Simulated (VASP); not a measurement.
Write the native input for VASP 6.6.1 that does the following.

| Quantity | Value |
| --- | --- |
| Task | single point |
| Functional | PBEsol |
| Potentials or basis | VASP PAW PBE potentials, release 64 (Ta_pv, C) |
| Cutoff | 520 eV |
| k mesh | 10 × 10 × 10 |
| Occupations | gaussian, width 0.15 eV |
| Spin | no spin polarisation |
| Dipole correction | no |
| Further INCAR settings | ALGO = Normal; EDIFF = 1e-06; NBANDS = 37 |

The structure of Ta4C3 lies in POSCAR:

```
Ta4C3
1.0
    4.4026022057      0.0000000000      0.0000000000
    0.0000000000      4.4026022057      0.0000000000
    0.0000000000      0.0000000000      4.4026022057
Ta C
4 3
Direct
   -0.0102212278      0.5000000000      0.5000000000
    0.5026908211      0.0000000000      0.5000000000
    0.5026908211      0.5000000000      0.0000000000
    0.0043917298      0.0000000000      0.0000000000
    0.5019607516      0.0000000000      0.0000000000
    0.0023931388      0.5000000000      0.0000000000
    0.0023931388      0.0000000000      0.5000000000
```

This cell differs from its parent crystal: atoms displaced along a vibrational mode.

One way to write it, as run:

INCAR

```
SYSTEM = Ta4C3
  PREC = Accurate
  ENCUT = 520
  EDIFF = 1E-6
  ISMEAR = 0
  SIGMA = 0.15
  LREAL = .False.
  LASPH = .True.
  NELM = 60
  ALGO = Normal
  ISIF = 2
  LWAVE = .False.
  LCHARG = .True.
  GGA = PS
  LELF = .True.
  LVHAR = .True.
  NBANDS = 37
```

KPOINTS

```
regular mesh
0
Gamma
  10 10 10
  0 0 0
```

Potentials or basis: VASP PAW PBE potentials, release 64 (Ta_pv, C).

Launch:

```sh
$ cat potpaw_PBE.64/Ta_pv/POTCAR potpaw_PBE.64/C/POTCAR > POTCAR
$ mpirun -np 1 vasp_std > vasp.out
```

It gave:

```
Pressure               : 0.8 GPa
Largest force          : 0.359 eV/Å
Band gap on the k mesh : zero (bands 28 and 29 overlap by 1.00 eV)
```

Caveat: the cell differs from its parent crystal (atoms displaced along a vibrational mode); the PAW data sets were made with another functional, which shifts forces and pressure a little; spin-orbit coupling is left out, which moves the levels of the heavy elements.

Wall time 4.8 min on 1 thread of Intel(R) Xeon(R) Platinum 8488C (Sapphire Rapids), with other jobs on the host, peak memory 0.42 GiB.
